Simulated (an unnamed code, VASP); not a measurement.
**Sr3PRh: VASP beside the unnamed code**

```xyz
5
Lattice="5.2524 0.0000 0.0000 0.0000 5.2524 0.0000 0.0000 0.0000 5.2524" Properties=species:S:1:pos:R:3 pbc="T T T"
Sr    2.6262    2.6262    0.0000
Sr    2.6262    0.0000    2.6262
Sr    0.0000    2.6262    2.6262
P     0.0000    0.0000    0.0000
Rh    2.6262    2.6262    2.6262
```

Change from the starting cell: species swapped into the La3AlC type (Pm-3m, No. 221).

Alike in both runs: task relaxation of cell and atoms; functional PBE; k mesh 4 × 4 × 4; occupations gaussian, width 0.1 eV; no spin polarisation.

|  | VASP | unnamed code |
| --- | --- | --- |
| version | VASP 6.6.1 | unnamed code |
| potentials or method | VASP PAW PBE potentials, release 64 (Sr_sv, P, Rh_sv_GW) | scalar-relativistic, plane waves, PAW |
| plane-wave cutoff (eV) | 620 | 420 |
| valence electrons in the cell | 52 | 52 |

VASP gave:

```
gap on the k mesh at the Fermi level, each at its own relaxed structure (eV)  : none
relaxed volume (Å³/atom)                                                      : 34.28
relaxed length of the cell vector where the two differ most in proportion (Å) : 5.555
```

Task: Estimate the unnamed code's values.

Result: gap on the k mesh at the Fermi level, each at its own relaxed structure (eV): none; relaxed volume (Å³/atom): 34.05; relaxed length of the cell vector where the two differ most in proportion (Å): 5.543.

A gap of «none» marks a metal or a gap that the smearing closes.

Noted on VASP's run: the volume moved by over 15 %.

Time and hardware:

|  | VASP | unnamed code |
| --- | --- | --- |
| wall time | not given | 14 s |
| run on | 1 core | 1 thread |
| processor | Intel Xeon Platinum 8259CL (Skylake/Cascade Lake) | Arm Neoverse V1 |
| launch command | `mpirun -np 1 vasp_std > vasp.out` | `dft run input.yaml --threads 1 --pin off --max-ram 2048MiB --backend cpu --events-out ev --progress --plain --runs-dir out` |

Each run was timed once on a host shared with other jobs, which can slow it. The unnamed code's time covers its whole relaxation, of 4 steps. The unnamed code was a development build. These times show the scale of the cost.
